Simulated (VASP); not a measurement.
# WS2 (P6_3/mmc) in VASP: a series of runs

The runs below take WS2 through single point, relaxation of cell and atoms, with PBE.

Program: VASP 6.6.1. These are calculated values, not measurements. Logs are shortened: lines on timing, memory, paths and dates and some standing lists are left out, and cuts for length are marked.

## Step 1: The cell of the first run

Symmetry: P6_3/mmc, No. 194, hexagonal system. The conventional cell has a = 3.188 Å, b = 3.188 Å, c = 14.871 Å, α = 90.00°, β = 90.00°, γ = 120.00°. Within 3.2 Å of W (site symmetry -6m2) lie 6 S at 2.42 Å and 6 W at 3.19 Å. S (site symmetry 3m) has 3 W at 2.42 Å and 7 S at 3.14 to 3.19 Å within 3.2 Å.

## Step 2: Single point, PBE

The input, INCAR:

```
SYSTEM = WS2
ALGO     = Normal         ! electronic algorithm
EDIFF    = 1E-6           ! SCF threshold, eV
ENCUT    = 520            ! plane-wave cutoff, eV
GGA      = PE             ! functional
ISIF     = 2              ! what is computed and relaxed
ISMEAR   = 0              ! smearing method
LASPH    = .TRUE.         ! aspherical terms in the spheres
LCHARG   = .FALSE.        ! write CHGCAR
LREAL    = .FALSE.        ! projectors in reciprocal space
LWAVE    = .FALSE.        ! write WAVECAR
NBANDS   = 35             ! bands
NELM     = 100            ! most SCF steps
PREC     = Accurate       ! precision mode
SIGMA    = 0.02           ! smearing width, eV
```

The input, KPOINTS:

```
k-points
0
G
  12 12 2
  0 0 0
```

The input, POSCAR:

```
WS2
1.0
    3.1877751713      0.0000000029      0.0000000000
   -1.5938875881      2.7606942784      0.0000000000
    0.0000000000      0.0000000000     14.8712924802
W S
2 4
Direct
    0.3333333333      0.6666666667      0.2500000000
    0.6666666667      0.3333333333      0.7500000000
    0.3333333333      0.6666666667      0.6443542074
    0.6666666667      0.3333333333      0.1443542074
    0.3333333333      0.6666666667      0.8556457926
    0.6666666667      0.3333333333      0.3556457926
```

Potentials or basis: VASP PAW PBE potentials, release 64 (W_sv, S).

Started as:

```sh
$ cat potpaw_PBE.64/W_sv/POTCAR potpaw_PBE.64/S/POTCAR > POTCAR
$ mpirun -np 1 vasp_std > vasp.out
```

OUTCAR:

```text
SYSTEM = WS2
   EDIFF = 1E-6
   ENCUT = 520
   GGA = PE
   ISIF = 2
   ISMEAR = 0
   LASPH = .TRUE.
   LREAL = .FALSE.
   NELM = 100
   PREC = Accurate

 ion  position               nearest neighbor table
   1  0.333  0.667  0.250-   4 2.42   6 2.42   4 2.42   6 2.42   4 2.42   6 2.42
   2  0.667  0.333  0.750-   3 2.42   5 2.42   3 2.42   5 2.42   3 2.42   5 2.42
   3  0.333  0.667  0.644-   2 2.42   2 2.42   2 2.42
   4  0.667  0.333  0.144-   1 2.42   1 2.42   1 2.42
   5  0.333  0.667  0.856-   2 2.42   2 2.42   2 2.42
   6  0.667  0.333  0.356-   1 2.42   1 2.42   1 2.42

  LATTYP: Found a hexagonal cell.
 ALAT       =     3.1877751713
 C/A-ratio  =     4.6651007932

  Lattice vectors:

 A1 = (   3.1877751713,   0.0000000029,   0.0000000000)
 A2 = (  -1.5938875881,   2.7606942784,   0.0000000000)
 A3 = (   0.0000000000,   0.0000000000,  14.8712924802)

Analysis of symmetry for initial positions (statically):
=====================================================================
 Subroutine PRICEL returns:
 Original cell was already a primitive cell.

 Routine SETGRP: Setting up the symmetry group for a
 hexagonal supercell.

 Subroutine GETGRP returns: Found 24 space group operations
 (whereof 12 operations were pure point group operations)
 out of a pool of 24 trial point group operations.

The static configuration has the point symmetry D_3d.
 The point group associated with its full space group is D_6h.

Analysis of symmetry for dynamics (positions and initial velocities):
=====================================================================
 Subroutine PRICEL returns:
 Original cell was already a primitive cell.

 Routine SETGRP: Setting up the symmetry group for a
 hexagonal supercell.

 Subroutine GETGRP returns: Found 24 space group operations
 (whereof 12 operations were pure point group operations)
 out of a pool of 24 trial point group operations.

The dynamic configuration has the point symmetry D_3d.
 The point group associated with its full space group is D_6h.

 Subroutine INISYM returns: Found 24 space group operations
 (whereof 12 operations are pure point group operations),
 and found     1 'primitive' translations

----------------------------------------------------------------------------------------

                                     Primitive cell

  volume of cell :     130.8744

  direct lattice vectors                    reciprocal lattice vectors
     3.187775171  0.000000003  0.000000000     0.313698409  0.181113861  0.000000000
    -1.593887588  2.760694278  0.000000000    -0.000000000  0.362227722  0.000000000
     0.000000000  0.000000000 14.871292480     0.000000000  0.000000000  0.067243651

  length of vectors
     3.187775171  3.187775171 14.871292480     0.362227722  0.362227722  0.067243651

  position of ions in fractional coordinates (direct lattice)
     0.333333333  0.666666667  0.250000000
     0.666666667  0.333333333  0.750000000
     0.333333333  0.666666667  0.644354207
     0.666666667  0.333333333  0.144354207
     0.333333333  0.666666667  0.855645793
     0.666666667  0.333333333  0.355645793

  ion indices of the primitive-cell ions
   primitive index   ion index
                 1           1
                 2           2
                 3           3
                 4           4
                 5           5
                 6           6

----------------------------------------------------------------------------------------

 KPOINTS: k-points

Automatic generation of k-mesh.
 Grid dimensions read from file:
 generate k-points for:   12   12    2

 Generating k-lattice:

  Cartesian coordinates                     Fractional coordinates (reciprocal lattice)
     0.026141534  0.015092822  0.000000000     0.083333333  0.000000000  0.000000000
    -0.000000000  0.030185643  0.000000000     0.000000000  0.083333333  0.000000000
     0.000000000  0.000000000  0.033621825     0.000000000  0.000000000  0.500000000

  Length of vectors
     0.030185643  0.030185643  0.033621825

  Shift w.r.t. Gamma in fractional coordinates (k-lattice)
     0.000000000  0.000000000  0.000000000

 Subroutine IBZKPT returns following result:
 ===========================================

 Found     38 irreducible k-points:

 Following reciprocal coordinates:
            Coordinates               Weight
  0.000000  0.000000  0.000000      1.000000
  0.083333  0.000000  0.000000      6.000000
  0.166667  0.000000  0.000000      6.000000
  0.250000 -0.000000  0.000000      6.000000
  0.333333 -0.000000  0.000000      6.000000
  0.416667 -0.000000  0.000000      6.000000
[... 16 lines left out ...]
  0.250000 -0.000000  0.500000      6.000000
  0.333333 -0.000000  0.500000      6.000000
 [... further k-points ...]
   k-points           NKPTS =     38   k-points in BZ     NKDIM =     38   number of bands    NBANDS=     35
   number of dos      NEDOS =    301   number of ions     NIONS =      6
   total plane-waves  NPLWV =  64512
   dimension x,y,z NGX =    24 NGY =   24 NGZ =  112
   dimension x,y,z NGXF=    48 NGYF=   48 NGZF=  224
   ions per type =               2   4
   NGX,Y,Z   is equivalent  to a cutoff of  12.52, 12.52, 12.52 a.u.
   NGXF,Y,Z  is equivalent  to a cutoff of  25.03, 25.03, 25.04 a.u.
 SYSTEM =  WS2
   PREC   = accura    normal or accurate (medium, high low for compatibility)
   ISTART =      0    job   : 0-new  1-cont  2-samecut
   ICHARG =      2    charge: 1-file 2-atom 10-const
   ISPIN  =      1    spin polarized calculation?
   LNONCOLLINEAR =      F non collinear calculations
   LSORBIT =      F    spin-orbit coupling
   LASPH  =      T    aspherical Exc in radial PAW
   ENCUT  =  520.0 eV  38.22 Ry    6.18 a.u.   5.93  5.93 27.65*2*pi/ulx,y,z
   NELM   =    100;   NELMIN=  2; NELMDL= -5     # of ELM steps
   EDIFF  = 0.1E-05   stopping-criterion for ELM
   LREAL  =      F    real-space projection
   EDIFFG = 0.1E-04   stopping-criterion for IOM
   NSW    =      0    number of steps for IOM
   IBRION =     -1    ionic relax: 0-MD 1-quasi-New 2-CG
   NFREE  =      0    steps in history (QN), initial steepest desc. (CG)
   ISIF   =      2    stress and relaxation
   ISYM   =      2    0-nonsym 1-usesym 2-fastsym
   POTIM  = 0.5000    time-step for ionic-motion
   TEBEG  =    0.0;   TEEND  =   0.0 temperature during run
   PSTRESS=    0.0 pullay stress
   NELECT =      52.0000    total number of electrons
   NUPDOWN=      -1.0000    fix difference up-down
   EMIN   =  10.00;   EMAX   =-10.00  energy-range for DOS
   EFERMI =   0.00;   METHOD = LEGACY
   ISMEAR =     0;   SIGMA  =   0.02  broadening in eV -4-tet -1-fermi 0-gaus
   EFERMI_NEDOS =   21; number of points for ismear=-14 and -15
   IALGO  =     38    algorithm
   IMIX   =      4    mixing-type and parameters
     AMIX     =   0.40;   BMIX     =  1.00
     AMIX_MAG =   1.60;   BMIX_MAG =  1.00
  volume/ion in A,a.u.               =      21.81       147.20
  Fermi-wavevector in a.u.,A,eV,Ry     =   1.203532  2.274346 19.707899  1.448490
  Thomas-Fermi vector in A             =   2.339283
   LORBIT       =      0    0 simple, 1 ext, 2 COOP (PROOUT), +10 PAW based schemes
   GGA     = PE    functional components
   LHFCALC =     F    Hartree Fock is set to
   AEXX    =    0.0000 exact exchange contribution
   IVDW    =     0    specifies the selected vdW correction
   LEPSILON=     F    determine dielectric tensor
   LRPA    =     F    only Hartree local field effects (RPA)
 non-spin polarized calculation
 Gauss-broadening in eV      SIGMA  =   0.02
  energy-cutoff  :      520.00
  volume of cell :      130.87
 maximum number of plane-waves:      3558
 NGX is ok and might be reduce to    24
   NGX = 11   NGY = 11   NGZ = 55

 number of electron      52.0000001 magnetization

 Free energy of the ion-electron system (eV)
  ---------------------------------------------------
  ext. energy  EPLUGINS =         0.00000000
  ---------------------------------------------------
  free energy    TOTEN  =       -47.36393706 eV

  energy without entropy =      -47.36393706  energy(sigma->0) =      -47.36393706

 E-fermi :   5.0087     XC(G=0):  -9.4940

 val. band max:        4.6793686150   @ k =   0.0000   0.0000   0.0000
 cond. band min:       6.3211590455   @ k =   0.3333   0.3333   0.0000
 fundamental gap:      1.6417904306
 Fermi energy:         5.0086568018

 k-point     1 :       0.0000    0.0000    0.0000
  band No.  band energies     occupation
      1     -69.5334      2.00000
      2     -69.5334      2.00000
      3     -33.7614      2.00000
      4     -33.7614      2.00000
      5     -33.6175      2.00000
      6     -33.6175      2.00000
[... 27 lines left out ...]
     34       7.5329      0.00000
     35       9.5432      0.00000

 k-point     2 :       0.0833    0.0000    0.0000
  band No.  band energies     occupation
      1     -69.5323      2.00000
      2     -69.5323      2.00000
      3     -33.7574      2.00000
      4     -33.7574      2.00000
      5     -33.6397      2.00000
      6     -33.6397      2.00000
[... 27 lines left out ...]
     34       7.5923      0.00000
     35      10.0240      0.00000

 k-point     3 :       0.1667    0.0000    0.0000
  band No.  band energies     occupation
      1     -69.5293      2.00000
      2     -69.5293      2.00000
      3     -33.7466      2.00000
      4     -33.7466      2.00000
      5     -33.7001      2.00000
      6     -33.7001      2.00000
[... 27 lines left out ...]
     34       8.0820      0.00000
     35      10.8172      0.00000

 k-point     4 :       0.2500   -0.0000    0.0000
  band No.  band energies     occupation
      1     -69.5253      2.00000
      2     -69.5253      2.00000
      3     -33.7816      2.00000
      4     -33.7815      2.00000
      5     -33.7317      2.00000
      6     -33.7317      2.00000
[... 27 lines left out ...]
     34       8.5921      0.00000
     35      11.1807      0.00000

 k-point     5 :       0.3333   -0.0000    0.0000
  band No.  band energies     occupation
      1     -69.5212      2.00000
      2     -69.5212      2.00000
      3     -33.8619      2.00000
      4     -33.8619      2.00000
      5     -33.7167      2.00000
      6     -33.7167      2.00000
[... 638 lines left out ...]
 k-point    22 :       0.1667    0.0000    0.5000
  band No.  band energies     occupation
      1     -69.5293      2.00000
      2     -69.5293      2.00000
      3     -33.7466      2.00000
      4     -33.7466      2.00000
      5     -33.7001      2.00000
      6     -33.7001      2.00000
[... 27 lines left out ...]
     34       8.0763      0.00000
     35      11.0457      0.00000

 k-point    23 :       0.2500   -0.0000    0.5000
  band No.  band energies     occupation
      1     -69.5253      2.00000
      2     -69.5253      2.00000
      3     -33.7816      2.00000
      4     -33.7816      2.00000
      5     -33.7317      2.00000
      6     -33.7317      2.00000
[... 27 lines left out ...]
     34       8.5810      0.00000
     35      11.3898      0.00000

 k-point    24 :       0.3333   -0.0000    0.5000
  band No.  band energies     occupation
      1     -69.5212      2.00000
      2     -69.5212      2.00000
      3     -33.8619      2.00000
      4     -33.8619      2.00000
      5     -33.7167      2.00000
      6     -33.7167      2.00000
[... 27 lines left out ...]
     34       8.9467      0.00000
     35      11.1539      0.00000

 [... further k-points ...]

------------------------ aborting loop because EDIFF is reached ----------------------------------------

  FORCE on cell =-STRESS in cart. coord.  units (eV):
  Direction    XX          YY          ZZ          XY          YZ          ZX
  --------------------------------------------------------------------------------------
  -------------------------------------------------------------------------------------
  Total       -0.0298884     -0.0298884     -0.0336053     -0.0000000     -0.0000000      0.0000000
  in kB       -0.3658963     -0.3658963     -0.4113991     -0.0000000     -0.0000000      0.0000000
  external PRESSURE =      -0.3810639 kB  Pullay stress =       0.0000000 kB

 VOLUME and BASIS-vectors are now :
 -----------------------------------------------------------------------------
  energy-cutoff  :      520.00
  volume of cell :      130.87
      direct lattice vectors                 reciprocal lattice vectors
     3.187775171  0.000000003  0.000000000     0.313698409  0.181113861  0.000000000
    -1.593887588  2.760694278  0.000000000    -0.000000000  0.362227722  0.000000000
     0.000000000  0.000000000 14.871292480     0.000000000  0.000000000  0.067243651

 POSITION                                       TOTAL-FORCE (eV/Angst)
 -----------------------------------------------------------------------------------
     -0.00000      1.84046      3.71782        -0.000000      0.000000      0.000000
      1.59389      0.92023     11.15347         0.000000     -0.000000      0.000000
     -0.00000      1.84046      9.58238        -0.000000      0.000000     -0.002596
      1.59389      0.92023      2.14673         0.000000     -0.000000     -0.002596
     -0.00000      1.84046     12.72456        -0.000000      0.000000      0.002596
      1.59389      0.92023      5.28891         0.000000     -0.000000      0.002596
 -----------------------------------------------------------------------------------
    total drift:                               -0.000000      0.000000     -0.000000

  FREE ENERGIE OF THE ION-ELECTRON SYSTEM (eV)
  ---------------------------------------------------
  free  energy   TOTEN  =       -47.3639370635 eV

  energy  without entropy=      -47.3639370635  energy(sigma->0) =      -47.36393706
```

Wall time 100 s (1 thread of Intel Xeon 6975P-C (Granite Rapids), shared host); peak memory 0.3 GiB.

What came out:

| Item | Value |
| --- | --- |
| Free energy | -47.3639 eV |
| Pressure | 0.0 GPa |
| Band gap on the k mesh | 1.64 eV (least direct gap 1.80 eV) |

Forces on the atoms (eV/Å):
```
W    0.000  0.000  0.000
W    0.000  0.000  0.000
S    0.000  0.000 -0.003
S    0.000  0.000 -0.003
S    0.000  0.000  0.003
S    0.000  0.000  0.003
```

Caveat: spin-orbit coupling is left out, which moves the levels of the heavy elements; this functional lacks dispersion, which binds the layers, so the pressure and a relaxed spacing across them are unreliable. A k mesh can miss the band edges.

(Part 1 of 2 ends here.)
